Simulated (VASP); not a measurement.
A run of VASP 6.6.1:

Contents of POSCAR:

```
Mg2FeH6
1.0
    0.0000000000      3.2110173857      3.2110173857
    3.2110173857      0.0000000000      3.2110173857
    3.2110173857      3.2110173857      0.0000000000
Mg Fe H
2 1 6
Direct
    0.2500000000      0.2500000000      0.2500000000
    0.7500000000      0.7500000000      0.7500000000
    0.0000000000      0.0000000000      0.0000000000
    0.7587097569      0.2412902431      0.2412902431
    0.2412902431      0.7587097569      0.2412902431
    0.2412902431      0.7587097569      0.7587097569
    0.7587097569      0.2412902431      0.7587097569
    0.2412902431      0.2412902431      0.7587097569
    0.7587097569      0.7587097569      0.2412902431
```

The input INCAR.step1:

```
  ALGO = Normal
  EDIFF = 1E-4
  ENCUT = 520
  GGA = PE
  ISMEAR = 0
  LASPH = True
  LCHARG = False
  LREAL = False
  LWAVE = True
  NBANDS = 19
  NELM = 80
  PREC = Accurate
  SIGMA = 0.02
```

The input INCAR.step2:

```
  ALGO = Normal
  EDIFF = 1E-7
  ENCUT = 520
  ISIF = 2
  ISMEAR = 0
  ISTART = 1
  LASPH = True
  LCHARG = True
  LELF = True
  LMIXTAU = True
  LREAL = False
  LVHAR = True
  LWAVE = False
  METAGGA = R2SCAN
  NBANDS = 19
  NELM = 80
  PREC = Accurate
  SIGMA = 0.02
```

The input KPOINTS:

```
k-points
0
Gamma
  8 8 8
```

Potentials or basis: VASP PAW PBE potentials, release 64 (Mg, Fe, H).

The run is started by

```console
$ cat potpaw_PBE.64/Mg/POTCAR potpaw_PBE.64/Fe/POTCAR potpaw_PBE.64/H/POTCAR > POTCAR
$ cp INCAR.step1 INCAR
$ mpirun -np 1 vasp_std > vasp.out
$ cp INCAR.step2 INCAR
$ mpirun -np 1 vasp_std > vasp.out
```

Hardware: 1 thread of Intel Xeon 8259CL (shared host).

**Question.** Estimate the wall time of this run.

**Answer.** It took 5.4 min on 1 thread of Intel Xeon 8259CL (shared host), peak memory 0.24 GiB. Counts: k points 29.
